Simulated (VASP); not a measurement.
Crystal: BSb2As3.

```xyz
6
Lattice="4.8046 0.0000 0.0000 -2.4023 4.1609 0.0000 0.0000 0.0000 7.4267" Properties=species:S:1:pos:R:3 pbc="T T T"
B     0.0000    0.0000    3.7133
Sb    0.0000    0.0000    1.6184
Sb    0.0000    0.0000    5.8083
As    2.4023    0.0000    3.7133
As   -1.2012    2.0805    3.7133
As    1.2012    2.0805    3.7133
```

The cell was generated, and may not be a known phase.

```yaml
Program: VASP 6.6.1
Task: relaxation of cell and atoms
Functional: PBE
Potentials_or_basis: VASP PAW PBE potentials, release 64 (B, Sb_d_GW, As_d)
Cutoff: 560 eV
k_mesh: 6 × 6 × 4
Occupations: gaussian, width 0.1 eV
Spin: no spin polarisation
```

At the start: pressure 19.0 GPa; volume 24.75 Å³/atom.

**Question.** Where does the relaxation end?

**Answer.** Over 21 steps the energy falls by 452.4 meV/atom and the volume is 36.00 Å³/atom (+45.5 %); space group P6/mmm (No. 191, to 0.1 Å) before and after.

Step by step:
```tsv
step	energy change (eV)	largest force (eV/Å)	pressure (GPa)	volume (Å³)
1	0.0000	1.9206	19.04	148.47
2	-1.8316	1.8046	-4.81	220.63
3	-2.3340	1.0674	-0.26	191.55
4	-2.5550	0.6045	0.59	192.80
5	-2.5581	0.4758	0.77	192.94
6	-2.6002	0.3994	0.33	197.30
7	-2.6336	0.1843	-0.21	204.54
8	-2.6752	0.3027	-0.21	205.63
9	-2.6868	0.4129	-0.14	206.57
10	-2.6969	0.1465	0.81	206.40
11	-2.6987	0.0136	0.54	206.45
12	-2.7085	0.0357	0.23	210.61
13	-2.7100	0.0722	0.07	213.02
14	-2.7106	0.2092	-0.34	215.35
15	-2.7118	0.0855	-0.16	214.30
16	-2.7133	0.0672	0.00	213.90
17	-2.7133	0.0600	0.05	213.79
18	-2.7138	0.0161	0.14	214.07
19	-2.7138	0.0190	0.14	214.08
20	-2.7141	0.0164	0.11	214.56
21	-2.7145	0.0075	-0.02	216.00
```

Final structure:
```xyz
6
Lattice="5.5092 0.0000 0.0000 -2.7546 4.7711 0.0000 0.0000 0.0000 8.2177" Properties=species:S:1:pos:R:3 pbc="T T T"
B     5.5092    0.0000    4.1089
Sb    0.0000    0.0000    2.0177
Sb    5.5092    0.0000    6.2001
As    2.7546    0.0000    4.1089
As    4.1319    2.3855    4.1089
As    1.3773    2.3855    4.1089
```

Caveat: the volume moved by over 15 % at a fixed basis, so the end points are rough; this functional lacks dispersion, which binds layers or chains, so the pressure and a relaxed spacing across them are unreliable.

The PBE cell relaxation behind this (6 atoms in its input) needed 46 min (wall time) on one MPI rank of Intel Xeon Platinum 8488C (Sapphire Rapids). Launch command: `mpirun -np 1 vasp_std > vasp.out`. The host was shared, so the time is rough.
